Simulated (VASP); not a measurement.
Wanted: the native input for a VASP 6.6.1 run.

```yaml
Task: single point
Functional: PBE
Potentials_or_basis: VASP PAW PBE potentials, release 64 (In_d, As, H)
Cutoff: 520 eV
k_mesh: 1 × 1 × 12
Occupations: gaussian, width 0.05 eV
Spin: no spin polarisation
Dipole_correction: no
Further_INCAR_settings: LREAL = Auto; ALGO = Normal; EDIFF = 1e-06; NBANDS = 66
```

The structure of InAsH2 lies in POSCAR:

```
InAsH2
1.0
   18.4000000000      0.0000000000      0.0000000000
    0.0000000000     18.9000000000      0.0000000000
    0.0000000000      0.0000000000      4.4983184023
In As H
5 5 10
Direct
    0.5506961878      0.5334549936      0.0000000000
    0.4425059942      0.7178976510      0.5000000000
    0.4254110071      0.3737710899      0.5000000000
    0.6930008571      0.3747824999      0.5000000000
    0.3161564942      0.5389343904      0.0000000000
    0.5465739719      0.6115888785      0.5000000000
    0.5613936544      0.3098529893      0.5000000000
    0.6709189790      0.4506955141      0.0000000000
    0.4333759104      0.4514561609      0.0000000000
    0.3375558936      0.6158811918      0.5000000000
    0.6224788518      0.6444063741      0.5000000000
    0.5649401859      0.2554277738      0.2506266309
    0.5649401859      0.2554277738      0.7493733691
    0.4471344925      0.7574305567      0.8480052973
    0.4471344925      0.7574305567      0.1519947027
    0.3612408515      0.3061897759      0.5000000000
    0.7346304071      0.5023262536      0.0000000000
    0.7683819244      0.3195492285      0.5000000000
    0.2349682515      0.4913120295      0.0000000000
    0.2667989480      0.6582590451      0.5000000000
```

These files were run (other wordings do the same):

INCAR

```
SYSTEM = InAsH2
PREC     = Accurate       ! precision mode
ENCUT    = 520            ! plane-wave cutoff, eV
EDIFF    = 1E-6           ! SCF threshold, eV
ISMEAR   = 0              ! smearing method
SIGMA    = 0.05           ! smearing width, eV
LREAL    = Auto         
LASPH    = .TRUE.         ! aspherical terms in the spheres
NELM     = 60             ! most SCF steps
ALGO     = Normal         ! electronic algorithm
ISIF     = 2              ! what is computed and relaxed
LWAVE    = .FALSE.        ! write WAVECAR
LCHARG   = .FALSE.        ! write CHGCAR
GGA      = PE             ! functional
NBANDS   = 66             ! bands
```

KPOINTS

```
Automatic mesh
0
G
  1 1 12
  0 0 0
```

Potentials or basis: VASP PAW PBE potentials, release 64 (In_d, As, H).

Command:

```console
$ cat potpaw_PBE.64/In_d/POTCAR potpaw_PBE.64/As/POTCAR potpaw_PBE.64/H/POTCAR > POTCAR
$ mpirun -np 1 vasp_std > vasp.out
```

It gave:

* Largest force: 0.113 eV/Å
* Band gap on the k mesh: 0.50 eV

Caveat: spin-orbit coupling is left out, which moves the levels of the heavy elements.

Wall time 17 min on 1 thread of AMD EPYC 9R45 96-Core Processor (Zen 5), with other jobs on the host, peak memory 1.6 GiB.
